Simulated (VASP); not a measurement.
Here is a VASP 6.6.1 calculation.

File POSCAR:

```
Co
1.0
    2.4724009972      0.0000000000      0.0000000000
   -1.2362004986      2.1411620719      0.0000000000
    0.0000000000      0.0000000000      4.0163086812
Co
2
Direct
    0.3333333333      0.6666666667      0.2500000000
    0.6666666667      0.3333333333      0.7500000000
```

The input INCAR.step1:

```
SYSTEM = Co
PREC = Accurate ; ENCUT = 520
ISMEAR = 0 ; SIGMA = 0.05
LREAL = .False. ; LASPH = .True.
NELM = 150 ; ISPIN = 2
MAGMOM = 2.08 2.08 ; LMAXMIX = 4
NBANDS = 20 ; GGA = PE
ALGO = Normal ; EDIFF = 1E-4
LWAVE = .True. ; LCHARG = .False.
```

Contents of INCAR.step2:

```
SYSTEM = Co
PREC = Accurate ; ENCUT = 520
EDIFF = 1E-8 ; ISMEAR = 0
SIGMA = 0.05 ; LREAL = .False.
LASPH = .True. ; NELM = 150
ALGO = Normal ; ISIF = 2
LWAVE = .False. ; LCHARG = .False.
ISPIN = 2 ; MAGMOM = 2.08 2.08
LORBIT = 11 ; LMAXMIX = 4
METAGGA = R2SCAN ; LMIXTAU = .True.
LEFG = .True. ; NBANDS = 20
ISTART = 1
```

KPOINTS

```
Automatic mesh
0
Gamma
  20 20 12
  0 0 0
```

Potentials or basis: VASP PAW PBE potentials, release 64 (Co).

Command:

```console
$ cat potpaw_PBE.64/Co/POTCAR > POTCAR
$ cp INCAR.step1 INCAR
$ mpirun -np 1 vasp_std > vasp.out
$ cp INCAR.step2 INCAR
$ mpirun -np 1 vasp_std > vasp.out
```

(1) What does it give for the pressure?

(2) Estimate the net moment.

(3) Estimate the site moments.

Answers

(1) 0.0 GPa.

(2) 3.50 μB per cell.

(3) Co +1.81 μB.

Caveat: without QUAD_EFG the Cq values of the log hold for a quadrupole moment of 1 mb, not for the nuclei; the PAW data sets were made with another functional, which shifts forces and pressure a little.

The VASP run behind this (2 atoms in its input) needed 26 min of wall time on one MPI rank of Intel Xeon 8259CL. The host was shared with other jobs, which can slow a run.
